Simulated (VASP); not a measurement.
Set up this calculation in VASP 6.6.1, as the native input.

```yaml
Task: single point
Functional: LDA
Potentials_or_basis: VASP PAW LDA potentials, release 64 (K_sv, Pd, O)
Cutoff: 600 eV
k_mesh: 5 × 5 × 5
Occupations: fermi-dirac, width 0.05 eV
Spin: no spin polarisation
Dipole_correction: no
Further_INCAR_settings: ALGO = Normal; EDIFF = 1e-06; NBANDS = 26
```

The structure of KPdO3 lies in POSCAR:

```
KPdO3
1.0
    4.0700760000      0.0000000000      0.0000000000
    0.0000000000      4.0700760000      0.0000000000
    0.0000000000      0.0000000000      4.0700760000
K Pd O
1 1 3
Direct
    0.0000000000      0.0000000000      0.0000000000
    0.5000000000      0.5000000000      0.5000000000
    0.5000000000      0.5000000000      0.0000000000
    0.5000000000      0.0000000000      0.5000000000
    0.0000000000      0.5000000000      0.5000000000
```

One way to write it, as run:

INCAR

```
SYSTEM = KPdO3
PREC = Accurate
ENCUT = 600
EDIFF = 1E-6
ISMEAR = -1
SIGMA = 0.05
LREAL = .FALSE.
LASPH = .TRUE.
NELM = 120
ALGO = Normal
ISIF = 2
LWAVE = .FALSE.
LCHARG = .FALSE.
NBANDS = 26
GGA_COMPAT = .FALSE.
```

KPOINTS

```
Automatic mesh
0
G
  5 5 5
  0 0 0
```

Potentials or basis: VASP PAW LDA potentials, release 64 (K_sv, Pd, O).

Command:

```console
$ cat potpaw_LDA.64/K_sv/POTCAR potpaw_LDA.64/Pd/POTCAR potpaw_LDA.64/O/POTCAR > POTCAR
$ mpirun -np 1 vasp_std > vasp.out
```

Results of the run:

The pressure is -12.6 GPa and the band gap on the k mesh is zero (an odd number of electrons rules out a gap without spin polarisation).

Caveat: the cell stands under tension; an odd number of electrons without spin polarisation forces a metal; a magnetic or distorted state may lie lower.

It took 27 s on 1 thread of Intel Xeon 8259CL, with other jobs on the host, peak memory 0.18 GiB.
